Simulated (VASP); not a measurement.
Runs of VASP 6.6.1 on Cr2O (antifluorite type). The structure is that of space group Fm-3m (No. 225), or close to it. The cells are those of the table. 

| cell | gap on the mesh (eV) | pressure (GPa) |
| --- | --- | --- |
| a = 3.505 Å, angles 60.0°, 3 atoms | none | 0.1 |
| a = 3.481 Å, angles 60.0°, 3 atoms | none | (a) |
| a = 3.573 Å, angles 60.0°, 3 atoms | none | -10.4 |
| a = 3.457 Å, angles 60.0°, 3 atoms | none | (b) |
| a = 3.528 Å, angles 60.0°, 3 atoms | none | -3.8 |
| a = 3.551 Å, angles 60.0°, 3 atoms | none | -7.3 |

Alike in all rows: task single point; level PBE; potentials or basis VASP PAW PBE potentials, release 64 (Cr_pv, O); no spin polarisation; k mesh 19 × 19 × 19; cutoff (eV) 600; smearing fermi-dirac 0.0612256 eV.

Estimate the missing entries.

(a) 4.4; (b) 9.3.

Caveats: the run has no spin polarisation; the cell stands under tension (at least some runs); the cell stands under pressure (at least some runs).

A gap of «none» marks levels without a gap at the run's occupations.

Cost: 6 timed runs behind this (PBE single point; inputs of 3 atoms) took 74 s to 1.7 min of wall time each (median 81 s), on one MPI rank of Intel Xeon 6975P-C (Granite Rapids). Launch command: `mpirun -np 1 vasp_std > vasp.out`. The hosts were shared with other jobs, which can slow a run.
